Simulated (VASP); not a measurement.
The system is SmInO.

```
CELL_PARAMETERS angstrom
3.32315 0.00000 0.00000
0.00000 3.32315 0.00000
0.00000 0.00000 6.08317
ATOMIC_POSITIONS crystal
Sm 0.00000 0.00000 0.00000
In 0.50000 0.50000 0.50000
O 0.50000 0.50000 0.00000
```

The cell was generated, and may not be a known phase.

- Program: VASP 6.6.1
- Task: relaxation of cell and atoms
- Functional: PBE
- Potentials or basis: VASP PAW PBE potentials, release 64 (Sm_3, In_d, O), 4f in core
- Cutoff: 600 eV
- k mesh: 14 × 14 × 8
- Occupations: gaussian, width 0.1 eV
- Spin: no spin polarisation

At the start: pressure 0.6 GPa; volume 22.39 Å³/atom.

**Question.** Where does the relaxation end?

**Answer.** Over 8 steps the energy falls by 3.4 meV/atom and the volume is 22.02 Å³/atom (-1.7 %); space group P4/mmm (No. 123, to 0.1 Å) before and after.

Step by step:
| step | energy change (eV) | largest force (eV/Å) | pressure (GPa) | volume (Å³) |
| --- | --- | --- | --- | --- |
| 1 | 0.0000 | 0.0000 | 0.59 | 67.18 |
| 2 | -0.0032 | 0.0000 | -0.97 | 67.98 |
| 3 | -0.0038 | 0.0000 | -0.53 | 67.75 |
| 4 | -0.0066 | 0.0000 | -0.43 | 67.29 |
| 5 | -0.0100 | 0.0000 | -0.08 | 66.03 |
| 6 | -0.0101 | 0.0000 | -0.11 | 66.13 |
| 7 | -0.0100 | 0.0000 | 0.17 | 65.96 |
| 8 | -0.0101 | 0.0000 | 0.00 | 66.07 |

Final structure:
```
Sm In O
1.0
     3.34787    0.00000    0.00000
     0.00000    3.34787    0.00000
     0.00000    0.00000    5.89435
Sm In O
1 1 1
Direct
  0.00000 0.00000 0.00000
  0.50000 0.50000 0.50000
  0.50000 0.50000 0.00000
```

Caveat: the run has no spin polarisation.

Run time: the PBE cell relaxation behind this (3 atoms in its input) took 17 min of wall time on one MPI rank of AMD EPYC 7R13 (Zen 3). Launch command: `mpirun -np 1 vasp_std > vasp.out`. The host was shared with other jobs.
